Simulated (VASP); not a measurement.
ZnS: electric field gradients with PBE

ZnS:

```
CELL_PARAMETERS angstrom
3.81100 0.01905 0.01905
-1.88900 3.29089 0.00697
0.03117 0.03117 6.23400
ATOMIC_POSITIONS crystal
Zn 0.33333 0.66667 0.00000
Zn 0.66667 0.33333 0.50000
S 0.33333 0.66667 0.38500
S 0.66667 0.33333 0.88500
```

This cell differs from its parent crystal: equal xy, yz and zx shear strains of +1 %.

```yaml
Program: VASP 6.6.1
Task: electric field gradients
Functional: PBE
Potentials_or_basis: VASP PAW PBE potentials, release 64 (Zn, S)
Cutoff: 400 eV
k_mesh: 8 × 8 × 5
Occupations: fermi-dirac, width 0.03 eV
Spin: no spin polarisation
Dipole_correction: no
Further_INCAR_settings: ALGO = Normal; EDIFF = 1e-08; NBANDS = 26
```

The pressure is 2.3 GPa, the largest force is 0.345 eV/Å and the band gap on the k mesh is 2.23 eV. The largest electric field gradient by atom is Zn +19.5, +19.4; S -6.4, -6.1 V/Å².

Forces on the atoms (eV/Å):
```
Zn  -0.096 -0.037  0.324
Zn   0.019 -0.039  0.322
S   -0.033  0.039 -0.322
S    0.110  0.037 -0.325
```

Stress tensor (GPa, compression positive):
```
 2.97 -0.59 -0.36
-0.59  2.96 -0.36
-0.36 -0.36  0.90
```

Levels at points of the mesh, in eV from the valence-band top:
```csv
k point,band 15,band 16,band 17,band 18,band 19,band 20,band 21,band 22
"(0.00, 0.00, 0.00)",-0.86,-0.06,-0.01,0.00,2.23,2.98,6.24,6.33
"(0.50, 0.00, 0.00)",-3.19,-2.22,-1.57,-0.96,3.66,4.29,5.17,7.18
"(0.00, 0.50, 0.00)",-3.17,-2.26,-1.57,-1.00,3.60,4.25,5.17,7.13
"(0.50, 0.50, 0.00)",-3.15,-2.31,-1.58,-1.03,3.54,4.21,5.17,7.07
```

Electric field gradients, principal values (V/Å²):
| atom | least | middle | greatest (by size) |
| --- | --- | --- | --- |
| 1 Zn | -5.550 | -13.928 | 19.478 |
| 2 Zn | -7.612 | -11.817 | 19.429 |
| 3 S | 1.004 | 5.372 | -6.376 |
| 4 S | 1.340 | 4.746 | -6.086 |

It took 4.6 min on 1 thread of Oxide Virtual Turin-like Processor, on a shared host, peak memory 0.28 GiB.

Caveat: the cell differs from its parent crystal (equal xy, yz and zx shear strains of +1 %); without QUAD_EFG the Cq values of the log hold for a quadrupole moment of 1 mb, not for the nuclei.
